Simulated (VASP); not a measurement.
Wanted: the native input for a VASP 6.6.1 run.

| Property | Result |
| --- | --- |
| Task | electric field gradients |
| Functional | LDA |
| Potentials or basis | VASP PAW LDA potentials, release 64 (La, Te) |
| Cutoff | 520 eV |
| k mesh | 10 × 10 × 10 |
| Occupations | fermi-dirac, width 0.08 eV |
| Spin | no spin polarisation |
| Dipole correction | no |
| Further INCAR settings | ALGO = Normal; EDIFF = 1e-08; NBANDS = 16 |

The structure of LaTe lies in POSCAR:

```
LaTe
1.0
    0.0000000000      3.2002607894      3.2002607894
    3.2002607894      0.0000000000      3.2002607894
    3.2002607894      3.2002607894      0.0000000000
La Te
1 1
Direct
    0.0000000000      0.0000000000      0.0000000000
    0.5000000000      0.5000000000      0.5000000000
```

These files were run (other wordings do the same):

INCAR

```
PREC     = Accurate       # precision mode
ENCUT    = 520            # plane-wave cutoff, eV
EDIFF    = 1E-8           # SCF threshold, eV
ISMEAR   = -1             # smearing method
SIGMA    = 0.08           # smearing width, eV
LREAL    = F              # projectors in reciprocal space
LASPH    = T              # aspherical terms in the spheres
NELM     = 80             # most SCF steps
ALGO     = Normal         # electronic algorithm
ISIF     = 2              # what is computed and relaxed
LWAVE    = F              # write WAVECAR
LCHARG   = F              # write CHGCAR
GGA      = CA             # functional
LEFG     = T            
NBANDS   = 16             # bands
```

KPOINTS

```
regular mesh
0
Gamma
  10 10 10
```

Potentials or basis: VASP PAW LDA potentials, release 64 (La, Te).

Launch:

```bash
$ cat potpaw_LDA.64/La/POTCAR potpaw_LDA.64/Te/POTCAR > POTCAR
$ mpirun -np 1 vasp_std > vasp.out
```

Results of the run:

```
Pressure                                : -1.6 GPa
Band gap on the k mesh                  : zero (an odd number of electrons rules out a gap without spin polarisation)
Largest electric field gradient by atom : under 0.05 V/Å² on every atom
```

Caveat: spin-orbit coupling is left out, which moves the levels of the heavy elements; an odd number of electrons without spin polarisation forces a metal; a magnetic or distorted state may lie lower.

Run time: 110 s on 1 thread of Oxide Virtual Turin-like Processor, with other jobs on the host, peak memory 0.19 GiB.
